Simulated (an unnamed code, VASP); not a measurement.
AgBr2: VASP beside the unnamed code

Contents of INCAR:

```
PREC = Accurate
ENCUT = 600
EDIFF = 1E-7
ISMEAR = 0
SIGMA = 0.1
LREAL = F
LASPH = T
NELM = 80
ALGO = Normal
ISIF = 3
LWAVE = F
LCHARG = F
GGA = PE
IBRION = 2
NSW = 90
EDIFFG = -0.04
```

The input KPOINTS:

```
Automatic mesh
0
Gamma
  6 6 6
```

Contents of POSCAR:

```
AgBr2
1.0
    0.0000000000      2.9220016200      2.9220016200
    2.9220016200      0.0000000000      2.9220016200
    2.9220016200      2.9220016200      0.0000000000
Ag Br
1 2
Direct
    0.0000000000      0.0000000000      0.0000000000
    0.2500000000      0.2500000000      0.2500000000
    0.7500000000      0.7500000000      0.7500000000
```

Input for the unnamed code:

```yaml
crystal:
  lattice:
    - [0.0, 2.92200162, 2.92200162]
    - [2.92200162, 0.0, 2.92200162]
    - [2.92200162, 2.92200162, 0.0]
  atoms:
    - { symbol: Ag, position: [0.0, 0.0, 0.0] }
    - { symbol: Br, position: [0.25, 0.25, 0.25] }
    - { symbol: Br, position: [0.75, 0.75, 0.75] }
basis:
  ecutwfc: 420
kpoints:
  mp_grid: { grid: [6, 6, 6] }
hamiltonian:
  xc: pbe
scf:
  occupations: { method: gaussian, width: 0.1 }
  lower_state_search: "off"
output:
  forces: true
  stress: true
  eigenvalues: true
relax:
  adjacent_minimum: "off"
  f_tol: 0.04
  max_steps: 70
  cell: { stress_tol: 0.4 }
```

Change from the starting cell: ordered vacancies on the cation sites of caesium chloride (Fm-3m, No. 225).

Alike in both runs: task relaxation of cell and atoms; functional PBE; k mesh 6 × 6 × 6; occupations gaussian, width 0.1 eV; no spin polarisation.

|  | VASP | unnamed code |
| --- | --- | --- |
| version | VASP 6.6.1 | unnamed code |
| potentials or method | VASP PAW PBE potentials, release 64 (Ag, Br), cutoff 600 eV | scalar-relativistic, plane waves, PAW |
| valence electrons in the cell | 25 | 33 |

```csv
,VASP,unnamed code,unnamed code less VASP
"gap on the k mesh at the Fermi level, each at its own relaxed structure (eV)",none,none,-
relaxed volume (Å³/atom),27.16,27.16,+0.007
relaxed length of the cell vector where the two differ most in proportion (Å),4.866,4.866,+0.0004
```

A gap of «none» marks a metal or a gap that the smearing closes. VASP's potentials hold 25 valence electrons a cell and the unnamed code's 33, so a difference there can come from the potentials and not from the codes.

Noted on VASP's run: the volume moved by over 15 %.

Cost of the runs:

|  | VASP | unnamed code |
| --- | --- | --- |
| wall time | not given | 12 s |
| run on | 1 core | 1 thread |
| processor | AMD EPYC 7R13 (Zen 3) | Arm Neoverse V2 |
| launch command | `mpirun -np 1 vasp_std > vasp.out` | `dft run input.yaml --threads 1 --pin off --max-ram 2048MiB --backend cpu --events-out ev --progress --plain --runs-dir out` |

Each time is that of a single run on a host shared with other jobs, which can slow it. The unnamed code's time covers its whole relaxation, of 9 steps. The unnamed code was a development build.
